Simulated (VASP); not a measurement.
CaTiC6N6: single point with PBE

The system is CaTiC6N6.

```
Ca Ti C N
1.0
     0.00000    5.78204    5.78204
     5.78204    0.00000    5.78204
     5.78204    5.78204    0.00000
Ca Ti C N
1 1 6 6
Direct
  0.50000 0.50000 0.50000
  0.00000 0.00000 0.00000
  0.81398 0.18602 0.18602
  0.18602 0.81398 0.18602
  0.18602 0.18602 0.81398
  0.18602 0.81398 0.81398
  0.81398 0.18602 0.81398
  0.81398 0.81398 0.18602
  0.71299 0.28701 0.28701
  0.28701 0.71299 0.28701
  0.28701 0.28701 0.71299
  0.28701 0.71299 0.71299
  0.71299 0.28701 0.71299
  0.71299 0.71299 0.28701
```

```
Program                : VASP 6.6.1
Task                   : single point
Functional             : PBE
Potentials or basis    : VASP PAW PBE potentials, release 64 (Ca_sv, Ti_sv, C, N)
Cutoff                 : 520 eV
k mesh                 : 4 × 4 × 4
Occupations            : gaussian, width 0.1 eV
Spin                   : collinear spin
Starting moments       : [0.0, 1.0, 0.0, 0.0, 0.0, 0.0, 0.0, 0.0, 0.0, 0.0, 0.0, 0.0, 0.0, 0.0] μB
Dipole correction      : no
Further INCAR settings : ALGO = Normal; EDIFF = 1e-06; NBANDS = 55
```

```yaml
Pressure: 0.3 GPa
Largest_force: 0.399 eV/Å
Band_gap_on_the_k_mesh: 2.38 eV
Net_moment: 0.00 μB per cell
Valence_electrons_inside_the_program's_atomic_spheres: Ca 8.07; Ti 10.07; C 2.61; N 3.85
```

Forces on the atoms (eV/Å):
```
Ca   0.000  0.000  0.000
Ti   0.000  0.000  0.000
C   -0.399  0.000  0.000
C    0.000 -0.399  0.000
C    0.000  0.000 -0.399
C    0.399  0.000  0.000
C    0.000  0.399  0.000
C    0.000  0.000  0.399
N    0.382  0.000  0.000
N    0.000  0.382  0.000
N    0.000  0.000  0.382
N   -0.382  0.000  0.000
N    0.000 -0.382  0.000
N    0.000  0.000 -0.382
```

Levels at points of the mesh, in eV from the valence-band top:
Spin up:
| k point | band 35 | band 36 | band 37 | band 38 | band 39 | band 40 | band 41 | band 42 |
| --- | --- | --- | --- | --- | --- | --- | --- | --- |
| (0.00, 0.00, 0.00) | -0.33 | -0.31 | -0.31 | -0.31 | 2.38 | 2.38 | 2.38 | 6.12 |
| (0.50, 0.00, 0.00) | -0.44 | -0.41 | -0.14 | -0.14 | 2.47 | 2.49 | 2.49 | 6.14 |
| (0.50, 0.50, 0.00) | -0.33 | -0.11 | -0.11 | 0.00 | 2.38 | 2.55 | 2.55 | 6.07 |
Spin down:
```csv
k point,band 35,band 36,band 37,band 38,band 39,band 40,band 41,band 42
"(0.00, 0.00, 0.00)",-0.33,-0.31,-0.31,-0.31,2.38,2.38,2.38,6.12
"(0.50, 0.00, 0.00)",-0.44,-0.41,-0.14,-0.14,2.47,2.49,2.49,6.14
"(0.50, 0.50, 0.00)",-0.33,-0.11,-0.11,0.00,2.38,2.55,2.55,6.07
```

Wall time 14 min on 1 thread of Intel Xeon 8481C (shared host), peak memory 0.94 GiB.

A k mesh can miss the band edges.
